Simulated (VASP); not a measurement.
Here is a VASP 6.6.1 calculation.

Contents of POSCAR:

```
Ir
1.0
    0.0000000000      1.8572600974      1.8572600974
    1.8572600974      0.0000000000      1.8572600974
    1.8572600974      1.8572600974      0.0000000000
Ir
1
Direct
    0.0000000000      0.0000000000      0.0000000000
```

File INCAR.step1:

```
SYSTEM = Ir
PREC     = Accurate       ! precision mode
ENCUT    = 550            ! plane-wave cutoff, eV
ISMEAR   = 0              ! smearing method
SIGMA    = 0.1            ! smearing width, eV
LREAL    = .FALSE.        ! projectors in reciprocal space
LASPH    = .TRUE.         ! aspherical terms in the spheres
NELM     = 120            ! most SCF steps
NBANDS   = 10             ! bands
GGA      = PE             ! functional
ALGO     = Normal         ! electronic algorithm
EDIFF    = 1E-5           ! SCF threshold, eV
LWAVE    = .TRUE.         ! write WAVECAR
LCHARG   = .FALSE.        ! write CHGCAR
GGA_COMPAT= .FALSE.
```

File INCAR.step2:

```
SYSTEM = Ir
PREC     = Accurate       ! precision mode
ENCUT    = 550            ! plane-wave cutoff, eV
EDIFF    = 1E-6           ! SCF threshold, eV
ISMEAR   = 0              ! smearing method
SIGMA    = 0.1            ! smearing width, eV
LREAL    = .FALSE.        ! projectors in reciprocal space
LASPH    = .TRUE.         ! aspherical terms in the spheres
NELM     = 120            ! most SCF steps
ALGO     = Normal         ! electronic algorithm
ISIF     = 2              ! what is computed and relaxed
LWAVE    = .FALSE.        ! write WAVECAR
LCHARG   = .FALSE.        ! write CHGCAR
METAGGA  = R2SCAN         ! meta-GGA
LMIXTAU  = .TRUE.       
LUSE_VDW = .TRUE.       
IVDW_NL  = 2            
BPARAM   = 11.95        
CPARAM   = 0.0093       
NBANDS   = 10             ! bands
ISTART   = 1            
GGA_COMPAT= .FALSE.
```

KPOINTS

```
regular mesh
0
G
  18 18 18
  0 0 0
```

Potentials or basis: VASP PAW PBE potentials, release 64 (Ir).

Run with:

```bash
$ cat potpaw_PBE.64/Ir/POTCAR > POTCAR
$ cp INCAR.step1 INCAR
$ mpirun -np 1 vasp_std > vasp.out
$ cp INCAR.step2 INCAR
$ mpirun -np 1 vasp_std > vasp.out
```

Q: Estimate the band gap on the k mesh.

A: Zero (an odd number of electrons rules out a gap without spin polarisation).

Q: Predict the pressure.

A: 52.8 GPa.

Caveat: the cell stands under pressure; the PAW data sets were made with another functional, which shifts forces and pressure a little; spin-orbit coupling is left out, which moves the levels of the heavy elements.

Time and hardware: the VASP run behind this needed 2.2 min (wall time) on one MPI rank of Intel Xeon (Emerald Rapids). The host was shared with other jobs.
